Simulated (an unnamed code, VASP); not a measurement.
**Si48H18O in VASP and in the unnamed code**

```
CELL_PARAMETERS angstrom
7.68059 7.68059 0.00000
-7.68059 7.68059 0.00000
0.00000 0.00000 23.42765
ATOMIC_POSITIONS crystal
Si 0.68500 0.31145 0.40976
Si 0.81445 0.68675 0.40915
Si 0.03960 0.96105 0.44131
Si 0.31150 0.18347 0.40904
Si 0.95842 0.53997 0.43893
Si 0.19369 0.81107 0.41690
Si 0.45467 0.03283 0.43859
Si 0.54046 0.45831 0.43820
Si 0.87406 0.38843 0.37690
Si 0.89017 0.87578 0.37844
Si 0.12285 0.10986 0.37722
Si 0.38831 0.37309 0.37716
Si 0.11382 0.62620 0.37962
Si 0.37040 0.88931 0.37170
Si 0.60987 0.12047 0.37906
Si 0.62454 0.61131 0.37677
Si 0.99954 0.24992 0.32465
Si 0.00412 0.75015 0.31398
Si 0.24922 0.00353 0.30977
Si 0.50129 0.24814 0.31276
Si 0.24954 0.49997 0.32538
Si 0.50003 0.74950 0.32351
Si 0.75017 0.99888 0.32520
Si 0.75076 0.50122 0.31208
Si 0.87233 0.12672 0.26503
Si 0.87925 0.62558 0.25728
Si 0.12325 0.87699 0.25587
Si 0.37711 0.12557 0.25517
Si 0.12632 0.37347 0.26503
Si 0.37281 0.62575 0.26463
Si 0.62775 0.87313 0.26450
Si 0.62433 0.37620 0.25681
Si 0.75106 0.24872 0.20244
Si 0.75008 0.75081 0.20264
Si 0.99506 0.00416 0.20260
Si 0.24838 0.25248 0.20215
Si 0.00382 0.49651 0.20289
Si 0.25118 0.74879 0.20244
Si 0.50411 0.99583 0.20257
Si 0.49614 0.50308 0.20286
Si 0.87500 0.37500 0.14551
Si 0.87500 0.87500 0.14551
Si 0.12500 0.12500 0.14551
Si 0.37500 0.37500 0.14551
Si 0.12500 0.62500 0.14551
Si 0.37500 0.87500 0.14551
Si 0.62500 0.12500 0.14551
Si 0.62500 0.62500 0.14551
H 0.95163 0.29837 0.10671
H 0.79837 0.45163 0.10671
H 0.95163 0.79837 0.10671
H 0.79837 0.95163 0.10671
H 0.20163 0.04837 0.10671
H 0.04837 0.20163 0.10671
H 0.45163 0.29837 0.10671
H 0.29837 0.45163 0.10671
H 0.20163 0.54837 0.10671
H 0.04837 0.70163 0.10671
H 0.45163 0.79837 0.10671
H 0.29837 0.95163 0.10671
H 0.70163 0.04837 0.10671
H 0.54837 0.20163 0.10671
H 0.70163 0.54837 0.10671
H 0.54837 0.70163 0.10671
H 0.20854 0.83984 0.51965
H 0.34047 0.85979 0.49263
O 0.26956 0.80079 0.49446
```

Alike in both runs: task single point; functional RPBE; k mesh 1 × 1 × 1; occupations gaussian, width 0.03 eV; no spin polarisation.

|  | VASP | unnamed code |
| --- | --- | --- |
| version | VASP 6.6.1 | unnamed code |
| potentials or method | VASP PAW PBE potentials, release 64 (Si, H, O) | scalar-relativistic, plane waves, PAW |
| plane-wave cutoff (eV) | 520 | 420 |
| valence electrons in the cell | 216 | 216 |

VASP gave:

```
rms of the force components (eV/Å) : 0.132
```

Task: What did the unnamed code give for the same quantities?

Result: rms of the force components (eV/Å): 0.130.

VASP's potentials were made for PBE, not for RPBE.

The k mesh is coarse, so the values compare programs but aren't converged.

How long it took:

|  | VASP | unnamed code |
| --- | --- | --- |
| wall time | not given | 20 s |
| run on | 1 core | 4 threads |
| processor | virtual AMD Turin | AMD EPYC 7R13 (Zen 3) |
| GPUs | none | 1 NVIDIA H100 GPU |
| launch command | `mpirun -np 1 vasp_gam > vasp.out` | not recorded |

Each time is that of a single run on a host shared with other jobs, which can slow it. A run may also have computed things that aren't shown. The unnamed code was a development build. These times show the scale of the cost.
